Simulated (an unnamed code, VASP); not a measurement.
# Ca in VASP and in the unnamed code

```
Ca
1.0
     0.00000    2.72381    2.72381
     2.72381    0.00000    2.72381
     2.72381    2.72381    0.00000
Ca
1
Cartesian
  2.7238 2.7238 2.7238
```

Alike in both runs: task relaxation of cell and atoms; functional PBEsol; k mesh 18 × 18 × 18; occupations gaussian, width 0.1 eV; no spin polarisation.

|  | VASP | unnamed code |
| --- | --- | --- |
| version | VASP 6.6.1 | unnamed code |
| potentials or method | VASP PAW PBE potentials, release 64 (Ca_sv) | scalar-relativistic, plane waves, PAW |
| plane-wave cutoff (eV) | 600 | 420 |
| valence electrons in the cell | 10 | 10 |

The unnamed code gave:

- gap on the k mesh at the Fermi level, each at its own relaxed structure (eV): none
- relaxed volume (Å³/atom): 40.49
- relaxed length of the cell vector where the two differ most in proportion (Å): 3.854

Task: What did VASP give for the same quantities?

Result: gap on the k mesh at the Fermi level, each at its own relaxed structure (eV): none; relaxed volume (Å³/atom): 40.57; relaxed length of the cell vector where the two differ most in proportion (Å): 3.857.

VASP's potentials were made for PBE, not for PBEsol. A gap of «none» marks a metal or a gap that the smearing closes.
